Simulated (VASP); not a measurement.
# LaMnIn (P-6m2) in VASP: notebook

The runs below take LaMnIn through single point, relaxation of the atoms, with PBE.

All numbers are computed with VASP 6.6.1; they aren't measurements. Logs are shortened: lines on timing, memory, paths and dates and some standing lists are left out, and cuts for length are marked.

## Step 1: The cell of the first run

It takes space group P-6m2 (No. 187, hexagonal). The conventional cell has a = 4.593 Å, b = 4.593 Å, c = 4.097 Å, α = 90.00°, β = 90.00°, γ = 120.00°. Within 4.4 Å of La (site symmetry -6m2) lie 6 Mn at 3.35 Å and 6 In at 3.35 Å and 2 La at 4.10 Å. In (site symmetry -6m2) has 3 Mn at 2.65 Å and 6 La at 3.35 Å within 3.5 Å. Mn (site symmetry -6m2) has 3 In at 2.65 Å and 6 La at 3.35 Å within 3.5 Å.

## Step 2: Single point, PBE, collinear spin, ferromagnetic start

Contents of INCAR:

```
ALGO     = Normal         # electronic algorithm
EDIFF    = 1E-6           # SCF threshold, eV
ENCUT    = 680            # plane-wave cutoff, eV
GGA      = PE             # functional
GGA_COMPAT= False        
ISIF     = 2              # what is computed and relaxed
ISMEAR   = -1             # smearing method
ISPIN    = 2              # spin polarisation
LASPH    = True           # aspherical terms in the spheres
LCHARG   = True           # write CHGCAR
LELF     = True           # ELF
LMAXMIX  = 6              # l up to which the mixer works
LORBIT   = 11             # projections on sites
LREAL    = False          # projectors in reciprocal space
LVHAR    = True         
LWAVE    = False          # write WAVECAR
MAGMOM   = 0 0 4          # initial moments
NBANDS   = 30             # bands
NELM     = 200            # most SCF steps
NUPDOWN  = 4.0            # fixed moment
PREC     = Accurate       # precision mode
SIGMA    = 0.05           # smearing width, eV
```

Contents of KPOINTS:

```
k-points
0
Gamma
  6 6 6
```

Contents of POSCAR:

```
LaMnIn
1.0
    4.5933407550      0.0000000000      0.0000000000
   -2.2966703775      3.9779497821      0.0000000000
    0.0000000000      0.0000000000      4.0965590000
La In Mn
1 1 1
Direct
    0.0000000000      0.0000000000      0.0000000000
    0.3333333333      0.6666666667      0.5000000000
    0.6666666667      0.3333333333      0.5000000000
```

Potentials or basis: VASP PAW PBE potentials, release 64 (La, In_d, Mn_sv).

The run is started by

```bash
$ cat potpaw_PBE.64/La/POTCAR potpaw_PBE.64/In_d/POTCAR potpaw_PBE.64/Mn_sv/POTCAR > POTCAR
$ mpirun -np 1 vasp_std > vasp.out
```

OUTCAR:

```text
EDIFF = 1E-6
   ENCUT = 680
   GGA = PE
   ISIF = 2
   ISMEAR = -1
   ISPIN = 2
   LASPH = True
   LORBIT = 11
   LREAL = False
   NELM = 200
   NUPDOWN = 4.0
   PREC = Accurate

 ion  position               nearest neighbor table
   1  0.000  0.000  0.000-   2 3.35   2 3.35   2 3.35   2 3.35   2 3.35   2 3.35
   2  0.333  0.667  0.500-   3 2.65   3 2.65   3 2.65   1 3.35   1 3.35   1 3.35   1 3.35   1 3.35
                             1 3.35
   3  0.667  0.333  0.500-   2 2.65   2 2.65   2 2.65

  LATTYP: Found a hexagonal cell.
 ALAT       =     4.5933407550
 C/A-ratio  =     0.8918473979

  Lattice vectors:

 A1 = (   4.5933407550,   0.0000000000,   0.0000000000)
 A2 = (  -2.2966703775,   3.9779497821,   0.0000000000)
 A3 = (   0.0000000000,   0.0000000000,   4.0965590000)

Analysis of symmetry for initial positions (statically):
=====================================================================
 Subroutine PRICEL returns:
 Original cell was already a primitive cell.

 Routine SETGRP: Setting up the symmetry group for a
 hexagonal supercell.

 Subroutine GETGRP returns: Found 12 space group operations
 (whereof 12 operations were pure point group operations)
 out of a pool of 24 trial point group operations.

The static configuration has the point symmetry D_3h.

Analysis of symmetry for dynamics (positions and initial velocities):
=====================================================================
 Subroutine PRICEL returns:
 Original cell was already a primitive cell.

 Routine SETGRP: Setting up the symmetry group for a
 hexagonal supercell.

 Subroutine GETGRP returns: Found 12 space group operations
 (whereof 12 operations were pure point group operations)
 out of a pool of 24 trial point group operations.

The dynamic configuration has the point symmetry D_3h.

Analysis of structural, dynamic, and magnetic symmetry:
=====================================================================
 Subroutine PRICEL returns:
 Original cell was already a primitive cell.

 Routine SETGRP: Setting up the symmetry group for a
 hexagonal supercell.

 Subroutine GETGRP returns: Found 12 space group operations
 (whereof 12 operations were pure point group operations)
 out of a pool of 24 trial point group operations.

The overall configuration has the point symmetry D_3h.

 Subroutine INISYM returns: Found 12 space group operations
 (whereof 12 operations are pure point group operations),
 and found     1 'primitive' translations

----------------------------------------------------------------------------------------

                                     Primitive cell

  volume of cell :      74.8526

  direct lattice vectors                    reciprocal lattice vectors
     4.593340755  0.000000000  0.000000000     0.217706470  0.125692889  0.000000000
    -2.296670377  3.977949782  0.000000000     0.000000000  0.251385778  0.000000000
     0.000000000  0.000000000  4.096559000     0.000000000  0.000000000  0.244107311

  length of vectors
     4.593340755  4.593340755  4.096559000     0.251385778  0.251385778  0.244107311

  position of ions in fractional coordinates (direct lattice)
     0.000000000  0.000000000  0.000000000
     0.333333333  0.666666667  0.500000000
     0.666666667  0.333333333  0.500000000

  ion indices of the primitive-cell ions
   primitive index   ion index
                 1           1
                 2           2
                 3           3

----------------------------------------------------------------------------------------

 KPOINTS: k-points

Automatic generation of k-mesh.
 Grid dimensions read from file:
 generate k-points for:    6    6    6

 Generating k-lattice:

  Cartesian coordinates                     Fractional coordinates (reciprocal lattice)
     0.036284412  0.020948815  0.000000000     0.166666667  0.000000000  0.000000000
     0.000000000  0.041897630  0.000000000     0.000000000  0.166666667  0.000000000
     0.000000000  0.000000000  0.040684552     0.000000000  0.000000000  0.166666667

  Length of vectors
     0.041897630  0.041897630  0.040684552

  Shift w.r.t. Gamma in fractional coordinates (k-lattice)
     0.000000000  0.000000000  0.000000000

 Subroutine IBZKPT returns following result:
 ===========================================

 Found     28 irreducible k-points:

 Following reciprocal coordinates:
            Coordinates               Weight
  0.000000  0.000000  0.000000      1.000000
  0.166667 -0.000000  0.000000      6.000000
  0.333333 -0.000000  0.000000      6.000000
  0.500000  0.000000  0.000000      3.000000
  0.166667  0.166667  0.000000      6.000000
  0.333333  0.166667  0.000000     12.000000
[... 16 lines left out ...]
  0.166667 -0.000000  0.500000      6.000000
  0.333333 -0.000000  0.500000      6.000000
 [... further k-points ...]
   k-points           NKPTS =     28   k-points in BZ     NKDIM =     28   number of bands    NBANDS=     30
   number of dos      NEDOS =    301   number of ions     NIONS =      3
   total plane-waves  NPLWV =  57600
   dimension x,y,z NGX =    40 NGY =   40 NGZ =   36
   dimension x,y,z NGXF=    80 NGYF=   80 NGZF=   72
   ions per type =               1   1   1
   NGX,Y,Z   is equivalent  to a cutoff of  14.48, 14.48, 14.61 a.u.
   NGXF,Y,Z  is equivalent  to a cutoff of  28.95, 28.95, 29.22 a.u.
 SYSTEM =  unknown system
   PREC   = accura    normal or accurate (medium, high low for compatibility)
   ISTART =      0    job   : 0-new  1-cont  2-samecut
   ICHARG =      2    charge: 1-file 2-atom 10-const
   ISPIN  =      2    spin polarized calculation?
   LNONCOLLINEAR =      F non collinear calculations
   LSORBIT =      F    spin-orbit coupling
   LASPH  =      T    aspherical Exc in radial PAW
   ENCUT  =  680.0 eV  49.98 Ry    7.07 a.u.   9.77  9.77  8.71*2*pi/ulx,y,z
   NELM   =    200;   NELMIN=  2; NELMDL= -5     # of ELM steps
   EDIFF  = 0.1E-05   stopping-criterion for ELM
   LREAL  =      F    real-space projection
   EDIFFG = 0.1E-04   stopping-criterion for IOM
   NSW    =      0    number of steps for IOM
   IBRION =     -1    ionic relax: 0-MD 1-quasi-New 2-CG
   NFREE  =      0    steps in history (QN), initial steepest desc. (CG)
   ISIF   =      2    stress and relaxation
   ISYM   =      2    0-nonsym 1-usesym 2-fastsym
   POTIM  = 0.5000    time-step for ionic-motion
   TEBEG  =    0.0;   TEEND  =   0.0 temperature during run
   PSTRESS=    0.0 pullay stress
   NELECT =      39.0000    total number of electrons
   NUPDOWN=       4.0000    fix difference up-down
   EMIN   =  10.00;   EMAX   =-10.00  energy-range for DOS
   EFERMI =   0.00;   METHOD = LEGACY
   ISMEAR =    -1;   SIGMA  =   0.05  broadening in eV -4-tet -1-fermi 0-gaus
   EFERMI_NEDOS =   21; number of points for ismear=-14 and -15
   IALGO  =     38    algorithm
   IMIX   =      4    mixing-type and parameters
     AMIX     =   0.40;   BMIX     =  1.00
     AMIX_MAG =   1.60;   BMIX_MAG =  1.00
  volume/ion in A,a.u.               =      24.95       168.38
  Fermi-wavevector in a.u.,A,eV,Ry     =   1.317328  2.489389 23.610917  1.735353
  Thomas-Fermi vector in A             =   2.447377
   LORBIT       =     11    0 simple, 1 ext, 2 COOP (PROOUT), +10 PAW based schemes
   GGA     = PE    functional components
   LHFCALC =     F    Hartree Fock is set to
   AEXX    =    0.0000 exact exchange contribution
   IVDW    =     0    specifies the selected vdW correction
   LEPSILON=     F    determine dielectric tensor
   LRPA    =     F    only Hartree local field effects (RPA)
 spin polarized calculation
  energy-cutoff  :      680.00
  volume of cell :       74.85
 maximum number of plane-waves:      3036
 NGX is ok and might be reduce to    40

 number of electron      38.9999997 magnetization       3.9999999

 Free energy of the ion-electron system (eV)
  ---------------------------------------------------
  ext. energy  EPLUGINS =         0.00000000
  ---------------------------------------------------
  free energy    TOTEN  =       -16.56595663 eV

  energy without entropy =      -16.53936114  energy(sigma->0) =      -16.55265888

 E-fermi :   8.1905     XC(G=0): -10.4550

 val. band max:        8.5323543860   @ k =   0.5000   0.0000   0.5000
 cond. band min:       8.2003688001   @ k =   0.1667  -0.0000   0.3333
 fundamental gap:     -0.3319855859
 Fermi energy:         8.5448605087

 spin component 1

 k-point     1 :       0.0000    0.0000    0.0000
  band No.  band energies     occupation
      1     -72.8684      1.00000
      2     -41.6370      1.00000
      3     -41.5977      1.00000
      4     -41.5977      1.00000
      5     -24.1427      1.00000
      6      -7.8675      1.00000
[... 22 lines left out ...]
     29      10.7292      0.00000
     30      11.8032      0.00000
[... 728 lines left out ...]
  band No.  band energies     occupation
      1     -72.8684      1.00000
      2     -41.6378      1.00000
      3     -41.5979      1.00000
      4     -41.5977      1.00000
      5     -24.1098      1.00000
      6      -8.0976      1.00000
[... 22 lines left out ...]
     29      10.7694      0.00000
     30      10.7695      0.00000

 [... further k-points ...]

 spin component 2

 k-point     1 :       0.0000    0.0000    0.0000
  band No.  band energies     occupation
      1     -68.9510      1.00000
      2     -37.7677      1.00000
      3     -37.7677      1.00000
      4     -37.7641      1.00000
      5     -24.1453      1.00000
      6      -7.8568      1.00000
[... 22 lines left out ...]
     29      10.7326      0.00000
     30      11.9311      0.00000
[... 728 lines left out ...]
  band No.  band energies     occupation
      1     -68.9510      1.00000
      2     -37.7679      1.00000
      3     -37.7676      1.00000
      4     -37.7652      1.00000
      5     -24.1117      1.00000
      6      -8.1528      1.00000
[... 22 lines left out ...]
     29      10.8077      0.00000
     30      10.8674      0.00000

 [... further k-points ...]
[... 5 lines left out ...]
  --------------------------------------------------------------------------------------
  -------------------------------------------------------------------------------------
  Total        3.4694135      3.4694135      0.8603139      0.0000000     -0.0000000      0.0000000
  in kB       74.2607736     74.2607736     18.4145179      0.0000000     -0.0000000      0.0000000
  external PRESSURE =      55.6453550 kB  Pullay stress =       0.0000000 kB

 VOLUME and BASIS-vectors are now :
 -----------------------------------------------------------------------------
  energy-cutoff  :      680.00
  volume of cell :       74.85
      direct lattice vectors                 reciprocal lattice vectors
     4.593340755  0.000000000  0.000000000     0.217706470  0.125692889  0.000000000
    -2.296670377  3.977949782  0.000000000     0.000000000  0.251385778  0.000000000
     0.000000000  0.000000000  4.096559000     0.000000000  0.000000000  0.244107311

 POSITION                                       TOTAL-FORCE (eV/Angst)
 -----------------------------------------------------------------------------------
      0.00000      0.00000      0.00000         0.000000     -0.000000      0.000000
     -0.00000      2.65197      2.04828         0.000000     -0.000000      0.000000
      2.29667      1.32598      2.04828        -0.000000      0.000000      0.000000
 -----------------------------------------------------------------------------------
    total drift:                               -0.000000      0.000000      0.000000

  FREE ENERGIE OF THE ION-ELECTRON SYSTEM (eV)
  ---------------------------------------------------
  free  energy   TOTEN  =       -16.5659566255 eV

  energy  without entropy=      -16.5393611377  energy(sigma->0) =      -16.55265888

 total charge

# of ion       s       p       d       f       tot
--------------------------------------------------
    1        2.030   5.634   0.750   0.107   8.521
    2        0.932   0.914   9.820   0.000  11.666
    3        2.216   6.021   4.633   0.000  12.870
--------------------------------------------------
tot          5.178  12.569  15.204   0.107  33.058

 magnetization (x)

# of ion       s       p       d       f       tot
--------------------------------------------------
    1       -0.002   0.012  -0.033   0.018  -0.005
    2       -0.010  -0.041   0.022   0.000  -0.030
    3        0.037   0.029   3.428   0.000   3.494
--------------------------------------------------
tot          0.025  -0.000   3.416   0.018   3.459
```

It took 5.8 min on 1 thread of Intel Xeon Platinum 8259CL at 2.50GHz (Skylake/Cascade Lake), shared host; peak memory 0.39 GiB.

What came out:

- Free energy: -16.5660 eV
- Pressure: 5.6 GPa
- Net moment: 4.00 μB per cell
- Site moments: La -0.01; In -0.03; Mn +3.49 μB
- Valence electrons inside the program's atomic spheres: La 8.52; In 11.67; Mn 12.87

Caveat: the stress differs along the axes, from 2 to 7 GPa; spin-orbit coupling is left out, which moves the levels of the heavy elements; the total moment is fixed, so each spin has its own Fermi level and the state may be an excited one.

(Part 1 of 2 ends here.)
